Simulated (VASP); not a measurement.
A run of VASP 6.6.1:

The input INCAR:

```
PREC = Accurate
ENCUT = 600
EDIFF = 1E-6
ISMEAR = 0
SIGMA = 0.01
LREAL = F
LASPH = T
NELM = 120
ALGO = Normal
ISIF = 2
LWAVE = F
LCHARG = T
GGA = PS
LELF = T
LVHAR = T
NBANDS = 16
GGA_COMPAT = F
```

Contents of KPOINTS:

```
regular mesh
0
Gamma
  9 9 4
```

The input POSCAR:

```
AlN
1.0
    3.1449155735      0.0000000000      0.0000000000
   -1.5724577868      2.7235767794      0.0000000000
    0.0000000000      0.0000000000      4.9525117870
Al N
2 2
Direct
    0.3333333333      0.6666666667     -0.0014959011
    0.6666666667      0.3333333333      0.4985040989
    0.3333333333      0.6666666667      0.3834959011
    0.6666666667      0.3333333333      0.8834959011
```

Potentials or basis: VASP PAW PBE potentials, release 64 (Al, N).

Command:

```console
$ cat potpaw_PBE.64/Al/POTCAR potpaw_PBE.64/N/POTCAR > POTCAR
$ mpirun -np 1 vasp_std > vasp.out
```

Hardware: 1 thread of Intel Xeon 8259CL (shared host).

How long does it take, and how much memory?

Run time: 35 s on 1 thread of Intel Xeon 8259CL, on a shared host, peak memory 0.18 GiB. Counts: scf iterations 12, k points 36.
